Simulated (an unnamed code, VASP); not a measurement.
# One calculation of Cr, two programs

```
CELL_PARAMETERS angstrom
2.73197 0.00000 0.00000
-1.36599 2.36596 0.00000
0.00000 0.00000 4.43921
ATOMIC_POSITIONS crystal
Cr 0.66667 0.33333 0.75000
Cr 0.33333 0.66667 0.25000
```

Change from the starting cell: volume scaled by 1.02.

Alike in both runs: task single point; functional LDA; k mesh 11 × 11 × 6; occupations fermi-dirac, width 0.05 eV; collinear spin.

```csv
,VASP,unnamed code
version,VASP 6.6.1,unnamed code
potentials or method,"VASP PAW LDA potentials, release 64 (Cr_pv), cutoff 520 eV","all-electron LAPW, scalar-relativistic"
```

```csv
,VASP,unnamed code,unnamed code less VASP
gap on the k mesh at the Fermi level (eV),none,none,-
pressure (GPa),-40.1,-39.3,+0.79
"traceless stress, the component that is largest in VASP (GPa)",4.50,3.39,-1.111
net moment per atom (μB),0.44,0.70,+0.265
size of the moment on the site where the two differ most (μB),0.40,0.67,+0.271
```

The net moments are unlike, so the other rows may belong to different states. LDA's correlation is that of Perdew and Zunger in VASP and of Perdew and Wang (1992) in the unnamed code. Site moments also hang on the region over which each program counts them. A gap of «none» marks a metal or a gap that the smearing closes. Both programs put the cell under strong tension, so it lies far from rest at this level. The unnamed code ran all-electron here, and VASP with PAW potentials.

Noted on VASP's run: the cell as given lies far from equilibrium.

Run times:

|  | VASP | unnamed code |
| --- | --- | --- |
| wall time | not given | 17 s |
| run on | 1 core | 2 threads |
| processor | Intel Xeon Platinum 8375C (Ice Lake) | Arm Neoverse V1 |
| launch command | `mpirun -np 1 vasp_std > vasp.out` | `dft run input.yaml --threads 2 --pin off --max-ram 6144MiB --backend cpu --events-out ev --progress --plain --runs-dir out` |

Each run was timed once on a shared host, so it is rough. A time includes anything else that the run computed. The unnamed code was a development build.
